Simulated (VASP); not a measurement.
# MnS (Fm-3m) in VASP: settings compared, part 4 of 4

VASP 6.6.1. The steps go on from the part before.

## Step 5: Single point, RPBE+D3(BJ), collinear spin, ferromagnetic start

This run uses another cell than the first one, of 15.79 Å³/atom.

Contents of INCAR:

```
SYSTEM = MnS
  PREC = Accurate
  ENCUT = 520
  EDIFF = 1E-6
  ISMEAR = -1
  SIGMA = 0.05
  LREAL = .FALSE.
  LASPH = .TRUE.
  NELM = 150
  ALGO = Normal
  ISIF = 2
  LWAVE = .FALSE.
  LCHARG = .TRUE.
  ISPIN = 2
  MAGMOM = 4 0
  LORBIT = 11
  LMAXMIX = 4
  GGA = RP
  IVDW = 12
  LELF = .TRUE.
  LVHAR = .TRUE.
  NBANDS = 20
```

Contents of KPOINTS:

```
Automatic mesh
0
G
  9 9 9
  0 0 0
```

Contents of POSCAR:

```
MnS
1.0
    0.0000000000      2.5087448489      2.5087448489
    2.5087448489      0.0000000000      2.5087448489
    2.5087448489      2.5087448489      0.0000000000
Mn S
1 1
Direct
    0.0000000000      0.0000000000      0.0000000000
    0.5000000000      0.5000000000      0.5000000000
```

Potentials or basis: VASP PAW PBE potentials, release 64 (Mn_pv, S).

The run is started by

```bash
$ cat potpaw_PBE.64/Mn_pv/POTCAR potpaw_PBE.64/S/POTCAR > POTCAR
$ mpirun -np 1 vasp_std > vasp.out
```

OUTCAR:

```text
SYSTEM = MnS
   PREC = Accurate
   ENCUT = 520
   EDIFF = 1E-6
   ISMEAR = -1
   LREAL = .FALSE.
   LASPH = .TRUE.
   NELM = 150
   ISIF = 2
   ISPIN = 2
   LORBIT = 11
   GGA = RP
   IVDW = 12
 IVDW          = 12

 ion  position               nearest neighbor table
   1  0.000  0.000  0.000-   2 2.51   2 2.51   2 2.51   2 2.51   2 2.51   2 2.51
   2  0.500  0.500  0.500-   1 2.51   1 2.51   1 2.51   1 2.51   1 2.51   1 2.51

  LATTYP: Found a face centered cubic cell.
 ALAT       =     5.0174896978

  Lattice vectors:

 A1 = (   0.0000000000,   2.5087448489,   2.5087448489)
 A2 = (   2.5087448489,   0.0000000000,   2.5087448489)
 A3 = (   2.5087448489,   2.5087448489,   0.0000000000)

Analysis of symmetry for initial positions (statically):
=====================================================================
 Subroutine PRICEL returns:
 Original cell was already a primitive cell.

 Routine SETGRP: Setting up the symmetry group for a
 face centered cubic supercell.

 Subroutine GETGRP returns: Found 48 space group operations
 (whereof 48 operations were pure point group operations)
 out of a pool of 48 trial point group operations.

The static configuration has the point symmetry O_h .

Analysis of symmetry for dynamics (positions and initial velocities):
=====================================================================
 Subroutine PRICEL returns:
 Original cell was already a primitive cell.

 Routine SETGRP: Setting up the symmetry group for a
 face centered cubic supercell.

 Subroutine GETGRP returns: Found 48 space group operations
 (whereof 48 operations were pure point group operations)
 out of a pool of 48 trial point group operations.

The dynamic configuration has the point symmetry O_h .

Analysis of structural, dynamic, and magnetic symmetry:
=====================================================================
 Subroutine PRICEL returns:
 Original cell was already a primitive cell.

 Routine SETGRP: Setting up the symmetry group for a
 face centered cubic supercell.

 Subroutine GETGRP returns: Found 48 space group operations
 (whereof 48 operations were pure point group operations)
 out of a pool of 48 trial point group operations.

The overall configuration has the point symmetry O_h .

 Subroutine INISYM returns: Found 48 space group operations
 (whereof 48 operations are pure point group operations),
 and found     1 'primitive' translations

----------------------------------------------------------------------------------------

                                     Primitive cell

  volume of cell :      31.5791

  direct lattice vectors                    reciprocal lattice vectors
     0.000000000  2.508744849  2.508744849    -0.199302851  0.199302851  0.199302851
     2.508744849  0.000000000  2.508744849     0.199302851 -0.199302851  0.199302851
     2.508744849  2.508744849  0.000000000     0.199302851  0.199302851 -0.199302851

  length of vectors
     3.547900990  3.547900990  3.547900990     0.345202663  0.345202663  0.345202663

  position of ions in fractional coordinates (direct lattice)
     0.000000000  0.000000000  0.000000000
     0.500000000  0.500000000  0.500000000

  ion indices of the primitive-cell ions
   primitive index   ion index
                 1           1
                 2           2

[... 66 lines left out ...]
   LNONCOLLINEAR =      F non collinear calculations
   LSORBIT =      F    spin-orbit coupling
   LASPH  =      T    aspherical Exc in radial PAW
   ENCUT  =  520.0 eV  38.22 Ry    6.18 a.u.   6.60  6.60  6.60*2*pi/ulx,y,z
   NELM   =    150;   NELMIN=  2; NELMDL= -5     # of ELM steps
   EDIFF  = 0.1E-05   stopping-criterion for ELM
   LREAL  =      F    real-space projection
   EDIFFG = 0.1E-04   stopping-criterion for IOM
   NSW    =      0    number of steps for IOM
   IBRION =     -1    ionic relax: 0-MD 1-quasi-New 2-CG
   NFREE  =      0    steps in history (QN), initial steepest desc. (CG)
   ISIF   =      2    stress and relaxation
   ISYM   =      2    0-nonsym 1-usesym 2-fastsym
   POTIM  = 0.5000    time-step for ionic-motion
   TEBEG  =    0.0;   TEEND  =   0.0 temperature during run
   PSTRESS=    0.0 pullay stress
   NELECT =      19.0000    total number of electrons
   NUPDOWN=      -1.0000    fix difference up-down
   EMIN   =  10.00;   EMAX   =-10.00  energy-range for DOS
   EFERMI =   0.00;   METHOD = LEGACY
   ISMEAR =    -1;   SIGMA  =   0.05  broadening in eV -4-tet -1-fermi 0-gaus
   EFERMI_NEDOS =   21; number of points for ismear=-14 and -15
   IALGO  =     38    algorithm
   IMIX   =      4    mixing-type and parameters
     AMIX     =   0.40;   BMIX     =  1.00
     AMIX_MAG =   1.60;   BMIX_MAG =  1.00
  volume/ion in A,a.u.               =      15.79       106.55
  Fermi-wavevector in a.u.,A,eV,Ry     =   1.382058  2.611711 25.988267  1.910084
  Thomas-Fermi vector in A             =   2.506784
   LORBIT       =     11    0 simple, 1 ext, 2 COOP (PROOUT), +10 PAW based schemes
   GGA     = RP    functional components
   LHFCALC =     F    Hartree Fock is set to
   AEXX    =    0.0000 exact exchange contribution
   IVDW    =    12    specifies the selected vdW correction
   LEPSILON=     F    determine dielectric tensor
   LRPA    =     F    only Hartree local field effects (RPA)
 spin polarized calculation
  energy-cutoff  :      520.00
  volume of cell :       31.58
 maximum number of plane-waves:       869
   NGX = 13   NGY = 13   NGZ = 13

 number of electron      19.0000005 magnetization       4.4269136

 Free energy of the ion-electron system (eV)
  ---------------------------------------------------
  ext. energy  EPLUGINS =         0.00000000
  ---------------------------------------------------
  free energy    TOTEN  =       -13.37202842 eV

  energy without entropy =      -13.36260584  energy(sigma->0) =      -13.36731713

 E-fermi :   8.1195     XC(G=0): -11.0894

 val. band max:        8.1146037103   @ k =   0.4444   0.2222   0.0000
 cond. band min:       8.1208451452   @ k =   0.0000   0.0000   0.0000
 fundamental gap:      0.0062414349
 Fermi energy:         8.1194767264

 spin component 1

 k-point     1 :       0.0000    0.0000    0.0000
  band No.  band energies     occupation
      1     -42.5917      1.00000
      2     -42.5917      1.00000
      3     -42.5917      1.00000
      4      -7.3415      1.00000
      5       4.5960      1.00000
      6       4.5960      1.00000
[... 541 lines left out ...]
     19      23.3711      0.00000
     20      23.3711      0.00000

 [... further k-points ...]

 spin component 2

 k-point     1 :       0.0000    0.0000    0.0000
  band No.  band energies     occupation
      1     -38.2605      1.00000
      2     -38.2605      1.00000
      3     -38.2605      1.00000
      4      -7.0528      1.00000
      5       6.2312      1.00000
      6       6.2312      1.00000
[... 541 lines left out ...]
     19      23.9182      0.00000
     20      23.9182      0.00000

 [... further k-points ...]

------------------------ aborting loop because EDIFF is reached ----------------------------------------

 Edisp (eV)   -3.97179

 E8    (eV) :    -2.4334

  FORCE on cell =-STRESS in cart. coord.  units (eV):
  Direction    XX          YY          ZZ          XY          YZ          ZX
  --------------------------------------------------------------------------------------
  -------------------------------------------------------------------------------------
  Total      -0.00819    -0.00819    -0.00819     0.00000     0.00000     0.00000
  in kB      -0.41554    -0.41554    -0.41554     0.00000     0.00000     0.00000
  external pressure =       -0.42 kB  Pullay stress =        0.00 kB

 VOLUME and BASIS-vectors are now :
 -----------------------------------------------------------------------------
  energy-cutoff  :      520.00
  volume of cell :       31.58
      direct lattice vectors                 reciprocal lattice vectors
     0.000000000  2.508744849  2.508744849    -0.199302851  0.199302851  0.199302851
     2.508744849  0.000000000  2.508744849     0.199302851 -0.199302851  0.199302851
     2.508744849  2.508744849  0.000000000     0.199302851  0.199302851 -0.199302851

 POSITION                                       TOTAL-FORCE (eV/Angst)
 -----------------------------------------------------------------------------------
      0.00000      0.00000      0.00000        -0.000000      0.000000     -0.000000
      2.50874      2.50874      2.50874         0.000000     -0.000000      0.000000
 -----------------------------------------------------------------------------------
    total drift:                               -0.000000      0.000000      0.000000

  FREE ENERGIE OF THE ION-ELECTRON SYSTEM (eV)
  ---------------------------------------------------
  free  energy   TOTEN  =       -17.3438198819 eV

  energy  without entropy=      -17.3343972969  energy(sigma->0) =      -17.33910859

 total charge

# of ion       s       p       d       tot
------------------------------------------
    1        0.232   6.197   4.977  11.406
    2        1.330   2.439   0.000   3.769
--------------------------------------------------
tot          1.562   8.636   4.977  15.176

 magnetization (x)

# of ion       s       p       d       tot
------------------------------------------
    1        0.053   0.045   3.954   4.052
    2        0.027   0.053   0.000   0.080
--------------------------------------------------
tot          0.080   0.098   3.954   4.132
```

OSZICAR:

```text
N       E                     dE             d eps       ncg     rms          rms(c)
DAV:   1     0.160185706028E+03    0.16019E+03   -0.10196E+04  2800   0.101E+03
DAV:   2    -0.650357995602E+01   -0.16669E+03   -0.15681E+03  2920   0.293E+02
DAV:   3    -0.143690785846E+02   -0.78655E+01   -0.77766E+01  3232   0.688E+01
DAV:   4    -0.144585522182E+02   -0.89474E-01   -0.89417E-01  3152   0.748E+00
DAV:   5    -0.144597715484E+02   -0.12193E-02   -0.12193E-02  3184   0.913E-01    0.131E+01
DAV:   6    -0.134933620594E+02    0.96641E+00   -0.54830E+00  3116   0.289E+01    0.114E+01
DAV:   7    -0.133671571544E+02    0.12620E+00   -0.83961E-01  3088   0.129E+01    0.675E+00
DAV:   8    -0.133750190300E+02   -0.78619E-02   -0.31983E-02  3032   0.153E+00    0.384E+00
DAV:   9    -0.133681760864E+02    0.68429E-02   -0.20140E-02  3036   0.129E+00    0.665E-01
DAV:  10    -0.133721598232E+02   -0.39837E-02   -0.43453E-03  2980   0.577E-01    0.196E-01
DAV:  11    -0.133719481975E+02    0.21163E-03   -0.60694E-04  3076   0.170E-01    0.115E-01
DAV:  12    -0.133719909974E+02   -0.42800E-04   -0.15503E-04  3120   0.932E-02    0.801E-02
DAV:  13    -0.133720194709E+02   -0.28474E-04   -0.17375E-05  2972   0.416E-02    0.550E-02
DAV:  14    -0.133720274369E+02   -0.79660E-05   -0.59172E-06  2960   0.188E-02    0.125E-02
DAV:  15    -0.133720284398E+02   -0.10029E-05   -0.13559E-06  2712   0.120E-02    0.379E-03
DAV:  16    -0.133720284211E+02    0.18648E-07   -0.11000E-07  1480   0.274E-03
   1 F= -.17343820E+02 E0= -.17339109E+02  d E =-.942258E-02  mag=     4.4268
```

stdout:

```text
POSCAR found type information on POSCAR MnS
 POSCAR found :  2 types and       2 ions
 scaLAPACK will be used
 -----------------------------------------------------------------------------
|                                                                             |
|                                                                             |
|     You enforced a specific xc type in the INCAR file but a different       |
|     I HOPE YOU KNOW WHAT YOU ARE DOING!                                     |
|                                                                             |
 -----------------------------------------------------------------------------

 LDA part: xc-table for (Slater+PW92), standard interpolation
 POSCAR, INCAR and KPOINTS ok, starting setup
 FFT: planning ... GRIDC
 FFT: planning ... GRID_SOFT
 FFT: planning ... GRID
 WAVECAR not read
 entering main loop
```

It took 24 s on 1 thread of AMD EPYC 9R45 (Zen 5), shared host; peak memory 0.17 GiB.

Results:

* Free energy: -17.3438 eV
* Pressure: 0.0 GPa
* Net moment: 4.43 μB per cell
* Site moments: Mn +4.05; S +0.08 μB
* Valence electrons inside the program's atomic spheres: Mn 11.41; S 3.77
* Dispersion energy per atom: -1.986 eV

Caveat: the dispersion term is far too large for a dense solid, which distorts pressure and volume; the PAW data sets were made with another functional, which shifts forces and pressure a little; a cell with one magnetic atom can't hold antiferromagnetic order, which such compounds often take; semilocal functionals often make such compounds metallic where correlation or magnetic order opens a gap, which also shifts bond lengths. With open d or f shells a metallic result of RPBE can be an artefact of self-interaction; +U or a hybrid may open a gap.

## Step 6: Relaxation of cell and atoms, PBEsol+D3(BJ), collinear spin, ferromagnetic start

Contents of INCAR:

```
SYSTEM = MnS
PREC     = Accurate       ! precision mode
ENCUT    = 600            ! plane-wave cutoff, eV
EDIFF    = 1E-6           ! SCF threshold, eV
ISMEAR   = -1             ! smearing method
SIGMA    = 0.05           ! smearing width, eV
LREAL    = .False.        ! projectors in reciprocal space
LASPH    = .True.         ! aspherical terms in the spheres
NELM     = 150            ! most SCF steps
ALGO     = Normal         ! electronic algorithm
ISIF     = 3              ! what is computed and relaxed
LWAVE    = .False.        ! write WAVECAR
LCHARG   = .False.        ! write CHGCAR
ISPIN    = 2              ! spin polarisation
MAGMOM   = 4 0            ! initial moments
LORBIT   = 11             ! projections on sites
LMAXMIX  = 4              ! l up to which the mixer works
GGA      = PS             ! functional
IVDW     = 12             ! dispersion correction
IBRION   = 2              ! ionic algorithm
NSW      = 60             ! ionic steps
EDIFFG   = -0.01          ! ionic threshold
```

Contents of KPOINTS:

```
regular mesh
0
Gamma
  9 9 9
  0 0 0
```

Contents of POSCAR:

```
MnS
1.0
    0.0000000000      2.6045000000      2.6045000000
    2.6045000000      0.0000000000      2.6045000000
    2.6045000000      2.6045000000      0.0000000000
Mn S
1 1
Direct
    0.0000000000      0.0000000000      0.0000000000
    0.5000000000      0.5000000000      0.5000000000
```

Potentials or basis: VASP PAW PBE potentials, release 64 (Mn_pv, S).

The run is started by

```bash
$ cat potpaw_PBE.64/Mn_pv/POTCAR potpaw_PBE.64/S/POTCAR > POTCAR
$ mpirun -np 1 vasp_std > vasp.out
```

It took 63 s on 1 thread of AMD EPYC 9R45 (Zen 5), shared host; peak memory 0.19 GiB.

Results (log left out):

```yaml
Free_energy: -15.5795 eV
Relaxed_volume: 14.40 Å³/atom
Relaxed_cell: a = 3.441 Å, b = 3.441 Å, c = 3.441 Å, α = 60.00°, β = 60.00°, γ = 60.00°
Space_group_after_relaxing_to_0.1_Å: Fm-3m (No. 225)
Energy_gained_by_relaxing: 6.5 meV/atom
Ionic_steps: 4
Pressure_after_relaxing: 0.0 GPa
Net_moment: 3.93 μB per cell
Site_moments: Mn +3.65; S +0.05 μB
Valence_electrons_inside_the_program's_atomic_spheres: Mn 11.56; S 3.73
Dispersion_energy_per_atom: -0.299 eV
```

Step by step:
```csv
step,energy change (eV),largest force (eV/Å),pressure (GPa),volume (Å³)
1,0.0000,0.0000,-10.50,35.33
2,-0.0034,0.0000,-3.15,29.74
3,-0.0051,0.0000,2.99,27.99
4,-0.0129,0.0000,0.02,28.81
```

Final structure:
```cif
data_structure
_symmetry_space_group_name_H-M 'P 1'
_symmetry_Int_Tables_number 1
_cell_length_a 3.4410
_cell_length_b 3.4410
_cell_length_c 3.4410
_cell_angle_alpha 60.000
_cell_angle_beta 60.000
_cell_angle_gamma 60.000
_cell_volume 28.81
loop_
_atom_site_label
_atom_site_type_symbol
_atom_site_fract_x
_atom_site_fract_y
_atom_site_fract_z
_atom_site_occupancy
Mn1 Mn 0.00000 0.00000 0.00000 1
S1 S 0.50000 0.50000 0.50000 1
```

Levels at points of the mesh, in eV from the Fermi level:
Spin up:
| k point | band 10 | band 11 | band 12 | band 13 | band 14 | band 15 |
| --- | --- | --- | --- | --- | --- | --- |
| (0.00, 0.00, 0.00) | -2.02 | -2.02 | -2.02 | 3.51 | 9.19 | 9.19 |
Spin down:
```tsv
k point	band 5	band 6	band 7	band 8	band 9	band 10	band 11	band 12
(0.00, 0.00, 0.00)	-1.81	-1.81	-1.81	-0.39	-0.39	-0.39	-0.25	-0.25
```

Caveat: the volume moved by over 15 % at a fixed basis, so the end points are rough; the PAW data sets were made with another functional, which shifts forces and pressure a little; a cell with one magnetic atom can't hold antiferromagnetic order, which such compounds often take; semilocal functionals often make such compounds metallic where correlation or magnetic order opens a gap, which also shifts bond lengths.

## Step 7: Summary

| task | level | cell | k mesh | cutoff (eV) | grid for exact exchange (PRECFOCK) | share of exact exchange | screening parameter | gap on the mesh (eV) | pressure (GPa) | moment (μB) |
| --- | --- | --- | --- | --- | --- | --- | --- | --- | --- | --- |
| single point | PBE-based screened hybrid with 35 % exact exchange | a = 3.683 Å, angles 60.0°, 2 atoms | 5 × 5 × 5 | 400 | Normal | 0.35 | 0.20787 1/Å | 1.92 | 1.5 | 4.99 |
| single point | PBEsol+D4 | a = 3.445 Å, angles 60.0°, 2 atoms | 9 × 9 × 9 | 520 | - | - | - | none | 0.2 | 3.94 |
| single point | PBEsol+D3(BJ) | a = 3.546 Å, angles 60.0°, 2 atoms | 9 × 9 × 9 | 520 | - | - | - | none | 0.2 | 4.29 |
| single point | RPBE+D3(BJ) | a = 3.548 Å, angles 60.0°, 2 atoms | 9 × 9 × 9 | 520 | - | - | - | none | 0.0 | 4.43 |
| relaxation of cell and atoms | PBEsol+D3(BJ) | relaxed from a = 3.683 Å, angles 60.0°, 2 atoms | 9 × 9 × 9 | 600 | - | - | - | none | 0.0 | 3.93 |

Alike in all rows: potentials or basis VASP PAW PBE potentials, release 64 (Mn_pv, S); spin collinear, ferromagnetic start; smearing fermi-dirac 0.05 eV.

Caveats: the PAW data sets were made with another functional, which shifts forces and pressure a little; a cell with one magnetic atom can't hold antiferromagnetic order, which such compounds often take; semilocal functionals often make such compounds metallic where correlation or magnetic order opens a gap, which also shifts bond lengths (at least some runs); an odd mesh through Γ misses points on the zone boundary, where band edges can lie (at least some runs); the dispersion term is far too large for a dense solid, which distorts pressure and volume (at least some runs); the volume moved by over 15 % at a fixed basis, so the end points are rough (at least some runs).

Total energies depend on the potentials used, so only differences within one code and one set of settings carry meaning.

The gap in the log of VASP goes by the Fermi energy; the results here count the filled bands.